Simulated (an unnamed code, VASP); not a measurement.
## Two plane-wave programs on Sc2H

```
CELL_PARAMETERS angstrom
2.87447 -1.66174 0.14878
2.87447 1.66174 0.14878
-0.26416 0.00000 5.09936
ATOMIC_POSITIONS crystal
Sc 0.83325 0.83325 0.75459
Sc 0.16675 0.16675 0.24541
H 0.50000 0.50000 0.00000
```

Alike in both runs: functional PBE; k mesh 14 × 14 × 8; occupations gaussian, width 0.1 eV; no spin polarisation.

The unnamed code relaxed the structure, and its values are those at the end. VASP's run is a single point on that final structure, the one shown.

|  | VASP | unnamed code |
| --- | --- | --- |
| version | VASP 6.6.1 | unnamed code |
| potentials or method | VASP PAW PBE potentials, release 64 (Sc_sv, H), cutoff 520 eV | scalar-relativistic, plane waves, PAW |
| valence electrons in the cell | 23 | 23 |

VASP gave:

* gap on the k mesh at the Fermi level (eV): none
* pressure (GPa): 0.1
* rms of the force components (eV/Å): 0.004

What did the unnamed code give for the same quantities?

gap on the k mesh at the Fermi level (eV): none; pressure (GPa): 0.0; rms of the force components (eV/Å): 0.001.

A gap of «none» marks a metal or a gap that the smearing closes.

Run times:

- unnamed code: 72 s of wall time on 1 thread of an Arm Neoverse V1, started by `dft run input.yaml --threads 1 --pin off --max-ram 2560MiB --backend cpu --events-out ev --progress --plain --runs-dir out`.

Each run was timed once on a host shared with other jobs, which can slow it. The unnamed code's time covers its whole relaxation, of 4 steps. The unnamed code was a development build.
